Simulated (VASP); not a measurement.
# Ti3S2 (R32) in VASP: notebook

Runs on Ti3S2. Level: PBEsol. Tasks: single point.

Everything below comes from runs of VASP 6.6.1. Logs are shortened: lines on timing, memory, paths and dates and some standing lists are left out, and cuts for length are marked.

## 1. The cell of the first run

It takes space group R32 (No. 155, trigonal). Conventional cell: a = 5.008 Å, b = 5.008 Å, c = 9.328 Å, α = 90.00°, β = 90.00°, γ = 120.00°. Ti (site symmetry 2) has 4 S at 2.29 to 2.30 Å and 8 Ti at 2.83 to 3.11 Å within 3.2 Å. S (site symmetry 3) has 6 Ti at 2.29 to 2.30 Å and 4 S at 2.89 to 3.02 Å within 3.1 Å.

## 2. Single point, PBEsol

The input, INCAR:

```
  PREC = Accurate
  ENCUT = 520
  EDIFF = 1E-6
  ISMEAR = -1
  SIGMA = 0.05
  LREAL = False
  LASPH = True
  NELM = 80
  ALGO = Normal
  ISIF = 2
  LWAVE = False
  LCHARG = False
  GGA = PS
  NBANDS = 32
```

The input, KPOINTS:

```
regular mesh
0
Gamma
  6 6 6
```

The input, POSCAR:

```
Ti3S2
1.0
    2.5041464592      1.4457696323      3.1093927625
   -2.5041464592      1.4457696323      3.1093927625
    0.0000000000     -2.8915392646      3.1093927625
Ti S
3 2
Direct
    0.0000000000      0.3475182155      0.6524817845
    0.6524817845      0.0000000000      0.3475182155
    0.3475182155      0.6524817845      0.0000000000
    0.1618881845      0.1618881845      0.1618881845
    0.8381118155      0.8381118155      0.8381118155
```

Potentials or basis: VASP PAW PBE potentials, release 64 (Ti_sv, S).

Run with:

```
$ cat potpaw_PBE.64/Ti_sv/POTCAR potpaw_PBE.64/S/POTCAR > POTCAR
$ mpirun -np 1 vasp_std > vasp.out
```

OUTCAR:

```text
PREC = Accurate
   ENCUT = 520
   EDIFF = 1E-6
   ISMEAR = -1
   LREAL = False
   LASPH = True
   NELM = 80
   ISIF = 2
   GGA = PS

 ion  position               nearest neighbor table
   1  0.000  0.348  0.652-   4 2.29   5 2.29   4 2.30   5 2.30   3 2.83   3 2.83   2 2.83   2 2.83

   2  0.652  0.000  0.348-   5 2.29   4 2.29   4 2.30   5 2.30   3 2.83   3 2.83   1 2.83   1 2.83

   3  0.348  0.652  0.000-   4 2.29   5 2.29   4 2.30   5 2.30   2 2.83   1 2.83   2 2.83   1 2.83

   4  0.162  0.162  0.162-   3 2.29   1 2.29   2 2.29   1 2.30   2 2.30   3 2.30
   5  0.838  0.838  0.838-   3 2.29   2 2.29   1 2.29   2 2.30   1 2.30   3 2.30

  LATTYP: Found a trigonal (rhomboedric) cell.
 ALAT       =     4.2460949907
 COS(alpha) =     0.3043832424

  Lattice vectors:

 A1 = (   2.5041464592,   1.4457696323,   3.1093927625)
 A2 = (  -2.5041464592,   1.4457696323,   3.1093927625)
 A3 = (   0.0000000000,  -2.8915392646,   3.1093927625)

Analysis of symmetry for initial positions (statically):
=====================================================================
 Subroutine PRICEL returns:
 Original cell was already a primitive cell.

 Routine SETGRP: Setting up the symmetry group for a
 trigonal (rhombohedral) supercell.

 Subroutine GETGRP returns: Found  6 space group operations
 (whereof  6 operations were pure point group operations)
 out of a pool of 12 trial point group operations.

The static configuration has the point symmetry D_3 .

Analysis of symmetry for dynamics (positions and initial velocities):
=====================================================================
 Subroutine PRICEL returns:
 Original cell was already a primitive cell.

 Routine SETGRP: Setting up the symmetry group for a
 trigonal (rhombohedral) supercell.

 Subroutine GETGRP returns: Found  6 space group operations
 (whereof  6 operations were pure point group operations)
 out of a pool of 12 trial point group operations.

The dynamic configuration has the point symmetry D_3 .

 Subroutine INISYM returns: Found  6 space group operations
 (whereof  6 operations are pure point group operations),
 and found     1 'primitive' translations

----------------------------------------------------------------------------------------

                                     Primitive cell

  volume of cell :      67.5438

  direct lattice vectors                    reciprocal lattice vectors
     2.504146459  1.445769632  3.109392763     0.199668833  0.115278854  0.107202068
    -2.504146459  1.445769632  3.109392763    -0.199668833  0.115278854  0.107202068
     0.000000000 -2.891539265  3.109392763     0.000000000 -0.230557708  0.107202068

  length of vectors
     4.246094991  4.246094991  4.246094991     0.254261952  0.254261952  0.254261952

  position of ions in fractional coordinates (direct lattice)
     1.000000000  0.347518216  0.652481784
     0.652481784  1.000000000  0.347518216
     0.347518216  0.652481784  0.000000000
     0.161888185  0.161888185  0.161888185
     0.838111815  0.838111815  0.838111815

  ion indices of the primitive-cell ions
   primitive index   ion index
                 1           1
                 2           2
                 3           3
                 4           4
                 5           5

----------------------------------------------------------------------------------------

 KPOINTS: regular mesh

Automatic generation of k-mesh.
 Grid dimensions read from file:
 generate k-points for:    6    6    6

 Generating k-lattice:

  Cartesian coordinates                     Fractional coordinates (reciprocal lattice)
     0.033278139  0.019213142  0.017867011     0.166666667 -0.000000000  0.000000000
    -0.033278139  0.019213142  0.017867011    -0.000000000  0.166666667  0.000000000
     0.000000000 -0.038426285  0.017867011     0.000000000  0.000000000  0.166666667

  Length of vectors
     0.042376992  0.042376992  0.042376992

  Shift w.r.t. Gamma in fractional coordinates (k-lattice)
     0.000000000  0.000000000  0.000000000

 Subroutine IBZKPT returns following result:
 ===========================================

 Found     32 irreducible k-points:

 Following reciprocal coordinates:
            Coordinates               Weight
  0.000000  0.000000  0.000000      1.000000
  0.166667  0.000000  0.000000      6.000000
  0.333333  0.000000  0.000000      6.000000
  0.500000  0.000000  0.000000      3.000000
  0.166667  0.166667  0.000000      6.000000
  0.333333  0.166667  0.000000     12.000000
[... 16 lines left out ...]
  0.500000  0.500000  0.166667      6.000000
 -0.333333  0.500000  0.166667     12.000000
 [... further k-points ...]
   k-points           NKPTS =     32   k-points in BZ     NKDIM =     32   number of bands    NBANDS=     32
   number of dos      NEDOS =    301   number of ions     NIONS =      5
   total plane-waves  NPLWV =  32768
   dimension x,y,z NGX =    32 NGY =   32 NGZ =   32
   dimension x,y,z NGXF=    64 NGYF=   64 NGZF=   64
   ions per type =               3   2
   NGX,Y,Z   is equivalent  to a cutoff of  12.53, 12.53, 12.53 a.u.
   NGXF,Y,Z  is equivalent  to a cutoff of  25.06, 25.06, 25.06 a.u.
 SYSTEM =  unknown system
   PREC   = accura    normal or accurate (medium, high low for compatibility)
   ISTART =      0    job   : 0-new  1-cont  2-samecut
   ICHARG =      2    charge: 1-file 2-atom 10-const
   ISPIN  =      1    spin polarized calculation?
   LNONCOLLINEAR =      F non collinear calculations
   LSORBIT =      F    spin-orbit coupling
   LASPH  =      T    aspherical Exc in radial PAW
   ENCUT  =  520.0 eV  38.22 Ry    6.18 a.u.   7.89  7.89  7.89*2*pi/ulx,y,z
   NELM   =     80;   NELMIN=  2; NELMDL= -5     # of ELM steps
   EDIFF  = 0.1E-05   stopping-criterion for ELM
   LREAL  =      F    real-space projection
   EDIFFG = 0.1E-04   stopping-criterion for IOM
   NSW    =      0    number of steps for IOM
   IBRION =     -1    ionic relax: 0-MD 1-quasi-New 2-CG
   NFREE  =      0    steps in history (QN), initial steepest desc. (CG)
   ISIF   =      2    stress and relaxation
   ISYM   =      2    0-nonsym 1-usesym 2-fastsym
   POTIM  = 0.5000    time-step for ionic-motion
   TEBEG  =    0.0;   TEEND  =   0.0 temperature during run
   PSTRESS=    0.0 pullay stress
   NELECT =      48.0000    total number of electrons
   NUPDOWN=      -1.0000    fix difference up-down
   EMIN   =  10.00;   EMAX   =-10.00  energy-range for DOS
   EFERMI =   0.00;   METHOD = LEGACY
   ISMEAR =    -1;   SIGMA  =   0.05  broadening in eV -4-tet -1-fermi 0-gaus
   EFERMI_NEDOS =   21; number of points for ismear=-14 and -15
   IALGO  =     38    algorithm
   IMIX   =      4    mixing-type and parameters
     AMIX     =   0.40;   BMIX     =  1.00
     AMIX_MAG =   1.60;   BMIX_MAG =  1.00
  volume/ion in A,a.u.               =      13.51        91.16
  Fermi-wavevector in a.u.,A,eV,Ry     =   1.460921  2.760740 29.038775  2.134290
  Thomas-Fermi vector in A             =   2.577313
   LORBIT       =      0    0 simple, 1 ext, 2 COOP (PROOUT), +10 PAW based schemes
   GGA     = PS    functional components
   LHFCALC =     F    Hartree Fock is set to
   AEXX    =    0.0000 exact exchange contribution
   IVDW    =     0    specifies the selected vdW correction
   LEPSILON=     F    determine dielectric tensor
   LRPA    =     F    only Hartree local field effects (RPA)
 non-spin polarized calculation
  energy-cutoff  :      520.00
  volume of cell :       67.54
 maximum number of plane-waves:      1848
   NGX = 15   NGY = 15   NGZ = 15

 number of electron      47.9999996 magnetization

 Free energy of the ion-electron system (eV)
  ---------------------------------------------------
  ext. energy  EPLUGINS =         0.00000000
  ---------------------------------------------------
  free energy    TOTEN  =       -38.07368995 eV

  energy without entropy =      -38.06181546  energy(sigma->0) =      -38.06775270

 E-fermi :  10.8283     XC(G=0): -12.3771

 val. band max:       10.7810923723   @ k =   0.0000   0.0000   0.0000
 cond. band min:      10.8609530819   @ k =   0.5000   0.0000   0.0000
 fundamental gap:      0.0798607095
 Fermi energy:        10.8282837799

 k-point     1 :       0.0000    0.0000    0.0000
  band No.  band energies     occupation
      1     -45.5032      2.00000
      2     -45.3692      2.00000
      3     -45.3692      2.00000
      4     -22.0889      2.00000
      5     -22.0213      2.00000
      6     -22.0213      2.00000
[... 24 lines left out ...]
     31      13.9465      0.00000
     32      14.6307      0.00000

 k-point     2 :       0.1667    0.0000    0.0000
  band No.  band energies     occupation
      1     -45.4935      2.00000
      2     -45.3782      2.00000
      3     -45.3697      2.00000
      4     -22.1295      2.00000
      5     -22.0816      2.00000
      6     -22.0373      2.00000
[... 24 lines left out ...]
     31      14.1671      0.00000
     32      14.3406      0.00000

 k-point     3 :       0.3333    0.0000    0.0000
  band No.  band energies     occupation
      1     -45.4679      2.00000
      2     -45.3997      2.00000
      3     -45.3735      2.00000
      4     -22.1652      2.00000
      5     -22.1066      2.00000
      6     -22.0516      2.00000
[... 24 lines left out ...]
     31      14.1108      0.00000
     32      14.5349      0.00000

 k-point     4 :       0.5000    0.0000    0.0000
  band No.  band energies     occupation
      1     -45.4412      2.00000
      2     -45.4243      2.00000
      3     -45.3755      2.00000
      4     -22.1833      2.00000
      5     -22.1027      2.00000
      6     -22.0039      2.00000
[... 654 lines left out ...]
     31      13.9897      0.00000
     32      14.1748      0.00000

 k-point    23 :       0.5000    0.5000    0.1667
  band No.  band energies     occupation
      1     -45.4494      2.00000
      2     -45.3982      2.00000
      3     -45.3915      2.00000
      4     -22.2633      2.00000
      5     -22.1546      2.00000
      6     -22.0450      2.00000
[... 24 lines left out ...]
     31      13.7284      0.00000
     32      14.1237      0.00000

 k-point    24 :      -0.3333    0.5000    0.1667
  band No.  band energies     occupation
      1     -45.4306      2.00000
      2     -45.4115      2.00000
      3     -45.3975      2.00000
      4     -22.2357      2.00000
      5     -22.1470      2.00000
      6     -22.0422      2.00000
[... 24 lines left out ...]
     31      13.8543      0.00000
     32      14.3012      0.00000

 [... further k-points ...]
[... 5 lines left out ...]
  --------------------------------------------------------------------------------------
  -------------------------------------------------------------------------------------
  Total       12.6684034     12.6684034     12.7825079      0.0000000     -0.0000000      0.0000000
  in kB      300.5016148    300.5016148    303.2082366      0.0000000     -0.0000000      0.0000000
  external PRESSURE =     301.4038221 kB  Pullay stress =       0.0000000 kB

 VOLUME and BASIS-vectors are now :
 -----------------------------------------------------------------------------
  energy-cutoff  :      520.00
  volume of cell :       67.54
      direct lattice vectors                 reciprocal lattice vectors
     2.504146459  1.445769632  3.109392763     0.199668833  0.115278854  0.107202068
    -2.504146459  1.445769632  3.109392763    -0.199668833  0.115278854  0.107202068
     0.000000000 -2.891539265  3.109392763     0.000000000 -0.230557708  0.107202068

 POSITION                                       TOTAL-FORCE (eV/Angst)
 -----------------------------------------------------------------------------------
     -0.87024     -1.38425      3.10939        -0.008201      0.014204      0.000000
      1.63391     -0.06152      3.10939        -0.008201     -0.014204      0.000000
     -0.76367      1.44577      3.10939         0.016401      0.000000     -0.000000
      0.00000      0.00000      1.51012         0.000000      0.000000     -0.002412
      0.00000      0.00000      7.81806         0.000000     -0.000000      0.002412
 -----------------------------------------------------------------------------------
    total drift:                               -0.000000      0.000000     -0.000000

  FREE ENERGIE OF THE ION-ELECTRON SYSTEM (eV)
  ---------------------------------------------------
  free  energy   TOTEN  =       -38.0736899454 eV

  energy  without entropy=      -38.0618154574  energy(sigma->0) =      -38.06775270
```

It took 24 s on 1 thread of Intel Xeon 6975P-C (Granite Rapids), shared host; peak memory 0.2 GiB.

Results:

```yaml
Free_energy: -38.0737 eV
Pressure: 30.1 GPa
Largest_force: 0.016 eV/Å
Band_gap_on_the_k_mesh: zero (bands 24 and 25 overlap by 0.21 eV)
```

Forces on the atoms (eV/Å):
```
Ti  -0.008  0.014  0.000
Ti  -0.008 -0.014  0.000
Ti   0.016  0.000  0.000
S    0.000  0.000 -0.002
S    0.000  0.000  0.002
```

Stress tensor (GPa, compression positive):
```
30.05  0.00  0.00
 0.00 30.05  0.00
 0.00  0.00 30.32
```

Caveat: the cell stands under pressure; the PAW data sets were made with another functional, which shifts forces and pressure a little.

(Continued in part 2 of 2.)

The gap in the log of VASP goes by the Fermi energy; the results here count the filled bands.